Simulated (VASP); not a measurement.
# MnZnAgF3 (a cell with a defect) in VASP: density of states with PBE+U

Aim: the density of states of MnZnAgF3 (a cell with a defect) with PBE+U.

Everything below comes from runs of VASP 6.6.1. Logs are shortened: lines on timing, memory, paths and dates and some standing lists are left out, and cuts for length are marked.

### 1 The cell of the first run

The cell holds a defect, 6 atoms: a = 4.107 Å, b = 4.150 Å, c = 4.073 Å, α = 90.46°, β = 89.86°, γ = 91.73°.

### 2 Density of states, PBE+U, collinear spin, ferrimagnetic start

The input, POSCAR:

```
MnZnAgF3
1.0
    4.1067670000     -0.0622240000      0.0047780000
   -0.0622240000      4.1500000000     -0.0163380000
    0.0047780000     -0.0163380000      4.0727430000
Zn Ag F Mn
1 1 3 1
Direct
    0.4918070000      0.5005940000      0.4996370000
    0.9949830000      0.9992510000      0.0008950000
    0.5052070000      0.5008990000      0.0082130000
    0.9919260000      0.4918320000      0.5032370000
    0.5028810000      0.9973640000      0.5050260000
    0.8377980000      0.1482630000      0.5049260000
```

The input, INCAR.step1:

```
PREC = Accurate
ENCUT = 520
EDIFF = 1E-7
ISMEAR = -1
SIGMA = 0.0459
LREAL = F
LASPH = T
NELM = 150
ALGO = Normal
ISIF = 2
LWAVE = F
LCHARG = T
ISPIN = 2
MAGMOM = 0 0.06 -0.01 0.04 0.04 2.21
LMAXMIX = 4
LDAU = T
LDAUTYPE = 2
LDAUL = -1 -1 -1 2
LDAUU = 0 0 0 5.42
LDAUJ = 0 0 0 0
LDAUPRINT = 1
GGA = PE
NBANDS = 42
```

The input, KPOINTS.step1:

```
Automatic mesh
0
Gamma
  5 4 5
  0 0.5 0.5
```

The input, INCAR.step2:

```
PREC = Accurate
ENCUT = 520
EDIFF = 1E-7
ISMEAR = -5
SIGMA = 0.0459
LREAL = F
LASPH = T
NELM = 150
ALGO = Normal
ISIF = 2
LWAVE = F
LCHARG = F
ISPIN = 2
MAGMOM = 0 0.06 -0.01 0.04 0.04 2.21
LORBIT = 10
LMAXMIX = 4
LDAU = T
LDAUTYPE = 2
LDAUL = -1 -1 -1 2
LDAUU = 0 0 0 5.42
LDAUJ = 0 0 0 0
LDAUPRINT = 1
GGA = PE
NEDOS = 2001
ICHARG = 11
```

The input, KPOINTS.step2:

```
regular mesh
0
Gamma
  8 6 8
```

Potentials or basis: VASP PAW PBE potentials, release 64 (Zn, Ag, F, Mn_pv).

Started as:

```sh
$ cat potpaw_PBE.64/Zn/POTCAR potpaw_PBE.64/Ag/POTCAR potpaw_PBE.64/F/POTCAR potpaw_PBE.64/Mn_pv/POTCAR > POTCAR
$ cp INCAR.step1 INCAR
$ cp KPOINTS.step1 KPOINTS
$ mpirun -np 1 vasp_std > vasp.out
$ cp INCAR.step2 INCAR
$ cp KPOINTS.step2 KPOINTS
$ mpirun -np 1 vasp_std > vasp.out
```

OUTCAR:

```text
PREC = Accurate
   ENCUT = 520
   EDIFF = 1E-7
   ISMEAR = -5
   LREAL = F
   LASPH = T
   NELM = 150
   ISIF = 2
   ISPIN = 2
   LORBIT = 10
   GGA = PE
   ICHARG = 11

 ion  position               nearest neighbor table
   1  0.492  0.501  0.500-   3 2.00   4 2.05   4 2.06   5 2.06   6 2.07   3 2.07   5 2.09   6 3.00
                             6 3.02
   2  0.995  0.999  0.001-   6 2.22   6 2.24
   3  0.505  0.501  0.008-   1 2.00   1 2.07
   4  0.992  0.492  0.503-   6 1.54   1 2.05   1 2.06
   5  0.503  0.997  0.505-   6 1.49   1 2.06   1 2.09
   6  0.838  0.148  0.505-   5 1.49   4 1.54   1 2.07   2 2.22   2 2.24   1 3.00   1 3.02

  LATTYP: Found a triclinic cell.
 ALAT       =     4.0727785729
 B/A-ratio  =     1.4185063333
 C/A-ratio  =     1.7268959717
 COS(alpha) =     0.0023946563
 COS(beta)  =     0.5757731918
 COS(gamma) =     0.7032627200

  Lattice vectors:

 A1 = (  -0.0047780000,   0.0163380000,  -4.0727430000)
 A2 = (   4.1019890000,  -0.0458860000,  -4.0679650000)
 A3 = (  -4.0493210000,  -4.0714380000,  -4.0611830000)

Analysis of symmetry for initial positions (statically):
=====================================================================
 Subroutine PRICEL returns:
 Original cell was already a primitive cell.

 Routine SETGRP: Setting up the symmetry group for a
 triclinic supercell.

 Subroutine GETGRP returns: Found  1 space group operations
 (whereof  1 operations were pure point group operations)
 out of a pool of  2 trial point group operations.

The static configuration has the point symmetry C_1 .

Analysis of symmetry for dynamics (positions and initial velocities):
=====================================================================
 Subroutine PRICEL returns:
 Original cell was already a primitive cell.

 Routine SETGRP: Setting up the symmetry group for a
 triclinic supercell.

 Subroutine GETGRP returns: Found  1 space group operations
 (whereof  1 operations were pure point group operations)
 out of a pool of  2 trial point group operations.

The dynamic configuration has the point symmetry C_1 .

Analysis of structural, dynamic, and magnetic symmetry:
=====================================================================
 Subroutine PRICEL returns:
 Original cell was already a primitive cell.

 Routine SETGRP: Setting up the symmetry group for a
 triclinic supercell.

 Subroutine GETGRP returns: Found  1 space group operations
 (whereof  1 operations were pure point group operations)
 out of a pool of  2 trial point group operations.

The overall configuration has the point symmetry C_1 .

 Subroutine INISYM returns: Found  1 space group operations
 (whereof  1 operations are pure point group operations),
 and found     1 'primitive' translations

----------------------------------------------------------------------------------------

                                     Primitive cell

  volume of cell :      69.3951

  direct lattice vectors                    reciprocal lattice vectors
     4.106767000 -0.062224000  0.004778000     0.243556174  0.003650749 -0.000271086
    -0.062224000  4.150000000 -0.016338000     0.003650749  0.241022383  0.000962590
     0.004778000 -0.016338000  4.072743000    -0.000271086  0.000962590  0.245538946

  length of vectors
     4.107241148  4.150498615  4.072778573     0.243583685  0.241051953  0.245540982

  position of ions in fractional coordinates (direct lattice)
     0.491807000  0.500594000  0.499637000
     0.994983000  0.999251000  0.000895000
     0.505207000  0.500899000  0.008213000
     0.991926000  0.491832000  0.503237000
     0.502881000  0.997364000  0.505026000
     0.837798000  0.148263000  0.504926000
[... 92 lines left out ...]
   TEBEG  =    0.0;   TEEND  =   0.0 temperature during run
   PSTRESS=    0.0 pullay stress
   NELECT =      57.0000    total number of electrons
   NUPDOWN=      -1.0000    fix difference up-down
   EMIN   =  10.00;   EMAX   =-10.00  energy-range for DOS
   EFERMI =   0.00;   METHOD = LEGACY
   ISMEAR =    -5;   SIGMA  =   0.05  broadening in eV -4-tet -1-fermi 0-gaus
   EFERMI_NEDOS =   21; number of points for ismear=-14 and -15
   IALGO  =     38    algorithm
   IMIX   =      4    mixing-type and parameters
     AMIX     =   0.40;   BMIX     =  1.00
     AMIX_MAG =   1.60;   BMIX_MAG =  1.00
  volume/ion in A,a.u.               =      11.57        78.05
  Fermi-wavevector in a.u.,A,eV,Ry     =   1.533169  2.897270 31.981960  2.350608
  Thomas-Fermi vector in A             =   2.640274
   LORBIT       =     10    0 simple, 1 ext, 2 COOP (PROOUT), +10 PAW based schemes
 LDA+U is selected, type is set to LDAUTYPE =  2
   angular momentum for each species LDAUL =    -1   -1   -1    2
   U (eV)           for each species LDAUU =   0.0  0.0  0.0  5.4
   J (eV)           for each species LDAUJ =   0.0  0.0  0.0  0.0
   GGA     = PE    functional components
   LHFCALC =     F    Hartree Fock is set to
   AEXX    =    0.0000 exact exchange contribution
   IVDW    =     0    specifies the selected vdW correction
   LEPSILON=     F    determine dielectric tensor
   LRPA    =     F    only Hartree local field effects (RPA)
 spin polarized calculation
 Fermi weights with tetrahedron method with Bloechl corrections
  energy-cutoff  :      520.00
  volume of cell :       69.40
 maximum number of plane-waves:      1881

atom =   6  type =  4  l = 2

 onsite density matrix

spin component  1

  0.7018  0.0005  0.1288  0.0022 -0.0029
  0.0005  0.9422 -0.0010  0.0430  0.0002
  0.1288 -0.0010  0.8324 -0.0010 -0.0018
  0.0022  0.0430 -0.0010  0.9407  0.0001
 -0.0029  0.0002 -0.0018  0.0001  1.0021

spin component  2

  0.6653  0.0112  0.0957 -0.0140  0.0249
  0.0112  0.0873  0.0105  0.0107  0.0019
  0.0957  0.0105  0.4070 -0.0095 -0.0002
 -0.0140  0.0107 -0.0095  0.0986 -0.0002
  0.0249  0.0019 -0.0002 -0.0002  0.1919

 occupancies and eigenvectors

  o =  0.0800  v =  0.0000  0.0000  0.0000  0.0000  0.0000 -0.0225  0.8502 -0.0360 -0.5247 -0.0106      0.0000  0.0000  0.0000  0.0000  0.0000  0.0000  0.0000  0.0000  0.0000  0.0000
  o =  0.1049  v =  0.0000  0.0000  0.0000  0.0000  0.0000 -0.0105 -0.5254 -0.0051 -0.8507  0.0122      0.0000  0.0000  0.0000  0.0000  0.0000  0.0000  0.0000  0.0000  0.0000  0.0000
  o =  0.1905  v =  0.0000  0.0000  0.0000  0.0000  0.0000 -0.0577  0.0154  0.0259  0.0054  0.9979      0.0000  0.0000  0.0000  0.0000  0.0000  0.0000  0.0000  0.0000  0.0000  0.0000
  o =  0.3759  v =  0.0000  0.0000  0.0000  0.0000  0.0000 -0.3118  0.0217  0.9488 -0.0158 -0.0429      0.0000  0.0000  0.0000  0.0000  0.0000  0.0000  0.0000  0.0000  0.0000  0.0000
  o =  0.6227  v =  0.8521 -0.0020 -0.5233 -0.0074  0.0041  0.0000  0.0000  0.0000  0.0000  0.0000      0.0000  0.0000  0.0000  0.0000  0.0000  0.0000  0.0000  0.0000  0.0000  0.0000
  o =  0.6987  v =  0.0000  0.0000  0.0000  0.0000  0.0000 -0.9481 -0.0224 -0.3127  0.0268 -0.0465      0.0000  0.0000  0.0000  0.0000  0.0000  0.0000  0.0000  0.0000  0.0000  0.0000
  o =  0.8984  v =  0.0238  0.7001  0.0460 -0.7122  0.0011  0.0000  0.0000  0.0000  0.0000  0.0000      0.0000  0.0000  0.0000  0.0000  0.0000  0.0000  0.0000  0.0000  0.0000  0.0000
  o =  0.9114  v = -0.5224  0.0340 -0.8504 -0.0390 -0.0341  0.0000  0.0000  0.0000  0.0000  0.0000      0.0000  0.0000  0.0000  0.0000  0.0000  0.0000  0.0000  0.0000  0.0000  0.0000
  o =  0.9844  v = -0.0043 -0.7132  0.0058 -0.7008  0.0115  0.0000  0.0000  0.0000  0.0000  0.0000      0.0000  0.0000  0.0000  0.0000  0.0000  0.0000  0.0000  0.0000  0.0000  0.0000
  o =  1.0022  v =  0.0212 -0.0086  0.0270 -0.0076 -0.9993  0.0000  0.0000  0.0000  0.0000  0.0000      0.0000  0.0000  0.0000  0.0000  0.0000  0.0000  0.0000  0.0000  0.0000  0.0000

 number of electron      57.0000004 magnetization       3.0050404

 Free energy of the ion-electron system (eV)
  ---------------------------------------------------
  ext. energy  EPLUGINS =         0.00000000
  ---------------------------------------------------
  free energy    TOTEN  =       -13.52223915 eV

  energy without entropy =      -13.52223915  energy(sigma->0) =      -13.52223915

 E-fermi :   6.3747     XC(G=0): -11.3972

 val. band max:        6.3701031737   @ k =   0.5000   0.0000   0.5000
 cond. band min:       6.3878621577   @ k =   0.0000   0.0000   0.5000
 fundamental gap:      0.0177589840
 Fermi energy:         6.3747122604

 spin component 1

 k-point     1 :       0.0000    0.0000    0.0000
  band No.  band energies     occupation
      1     -44.1108      1.00000
      2     -43.1870      1.00000
      3     -42.7224      1.00000
      4     -21.7349      1.00000
      5     -20.8058      1.00000
      6     -18.1948      1.00000
[... 1817 lines left out ...]
     34      12.9661      0.00000
     35      13.1145      0.00000

 [... further k-points ...]
[... 5 lines left out ...]
  --------------------------------------------------------------------------------------
  -------------------------------------------------------------------------------------
  Total       42.5530155     39.8563124     17.1941398     15.0363502     -0.4621110      0.1872348
  in kB      982.4530929    920.1923029    396.9738845    347.1553925    -10.6691007      4.3228287
  external PRESSURE =     766.5397601 kB  Pullay stress =       0.0000000 kB

 VOLUME and BASIS-vectors are now :
 -----------------------------------------------------------------------------
  energy-cutoff  :      520.00
  volume of cell :       69.40
      direct lattice vectors                 reciprocal lattice vectors
     4.106767000 -0.062224000  0.004778000     0.243556174  0.003650749 -0.000271086
    -0.062224000  4.150000000 -0.016338000     0.003650749  0.241022383  0.000962590
     0.004778000 -0.016338000  4.072743000    -0.000271086  0.000962590  0.245538946

 POSITION                                       TOTAL-FORCE (eV/Angst)
 -----------------------------------------------------------------------------------
      1.99098      2.03870      2.02906        -3.725362      3.690868      0.102526
      4.02399      4.08497     -0.00793         2.449173     -2.380602      0.251964
      2.04364      2.04716      0.02768        -0.452105      0.398126     -0.287415
      4.04541      1.97116      2.04626         8.589548     12.970931     -0.048521
      2.00557      4.09952      2.04295       -16.427558    -10.212778      0.065569
      3.43383      0.55491      2.05801         9.566305     -4.466545     -0.084123
 -----------------------------------------------------------------------------------
    total drift:                                0.000828     -0.002271     -0.000659

  FREE ENERGIE OF THE ION-ELECTRON SYSTEM (eV)
  ---------------------------------------------------
  free  energy   TOTEN  =       -13.5222391478 eV

  energy  without entropy=      -13.5222391478  energy(sigma->0) =      -13.52223915

 total charge

# of ion       s       p       d       tot
------------------------------------------
    1        0.484   0.431   9.948  10.863
    2        0.621   0.182   9.295  10.097
    3        1.746   4.331   0.000   6.077
    4        1.763   4.449   0.000   6.213
    5        1.767   4.464   0.000   6.231
    6        0.579   6.626   5.807  13.012
--------------------------------------------------
tot          6.960  20.483  25.050  52.493

 magnetization (x)

# of ion       s       p       d       tot
------------------------------------------
    1       -0.049  -0.009   0.007  -0.050
    2       -0.164   0.052   0.086  -0.026
    3       -0.002  -0.017   0.000  -0.020
    4       -0.000   0.020   0.000   0.019
    5       -0.000   0.025   0.000   0.025
    6        0.030   0.040   2.958   3.029
--------------------------------------------------
tot         -0.185   0.110   3.052   2.977
```

It took 13 min on 1 thread of Intel Xeon Platinum 8488C (Sapphire Rapids), shared host; peak memory 0.77 GiB.

Results:

* Net moment: 3.01 μB per cell
* Site moments: Zn -0.05; Ag -0.03; F -0.02, +0.02, +0.03; Mn +3.03 μB
* Valence electrons inside the program's atomic spheres: Zn 10.86; Ag 10.10; F 6.08, 6.21, 6.23; Mn 13.01

Eigenvalues of the final occupation matrices:
```tsv
site	spin	trace	eigenvalues
site 6 d	1	4.42	0.62 0.90 0.91 0.98 1.00
site 6 d	2	1.45	0.08 0.10 0.19 0.38 0.70
```

The state reached can hang on the start; a lower one may exist.
